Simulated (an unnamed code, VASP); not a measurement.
Two plane-wave programs on BP

```xyz
2
Lattice="0.0000 2.2661 2.2661 2.2661 0.0000 2.2661 2.2661 2.2661 0.0000" Properties=species:S:1:pos:R:3 pbc="T T T"
B     0.0000    0.0000    0.0000
P     3.3991    3.3991    3.3991
```

Alike in both runs: task relaxation of cell and atoms; functional LDA; k mesh 10 × 10 × 10; occupations gaussian, width 0.02 eV; no spin polarisation.

|  | VASP | unnamed code |
| --- | --- | --- |
| version | VASP 6.6.1 | unnamed code |
| potentials or method | VASP PAW LDA potentials, release 64 (B, P), cutoff 500 eV | scalar-relativistic, plane waves, PAW |
| valence electrons in the cell | 8 | 8 |

VASP gave:

```
gap on the k mesh at the Fermi level, each at its own relaxed structure (eV) : 1.15
relaxed volume (Å³/atom)                                                     : 11.31
relaxed cell length with the largest relative difference (Å)                 : 3.175
```

Problem. Which values does the unnamed code return?

Solution. gap on the k mesh at the Fermi level, each at its own relaxed structure (eV): 1.15; relaxed volume (Å³/atom): 11.32; relaxed cell length with the largest relative difference (Å): 3.175.

LDA's correlation is that of Perdew and Zunger in VASP and of Perdew and Wang (1992) in the unnamed code.

Run times:

- unnamed code: 4 s of wall time on 2 threads of an Arm Neoverse V2, started by `dft run input.yaml --threads 2 --pin off --max-ram 5120MiB --backend cpu --events-out ev --progress --plain --runs-dir out`.

Each time is that of a single run on a host shared with other jobs, which can slow it. The unnamed code's time covers its whole relaxation, of 7 steps. The unnamed code was a development build.
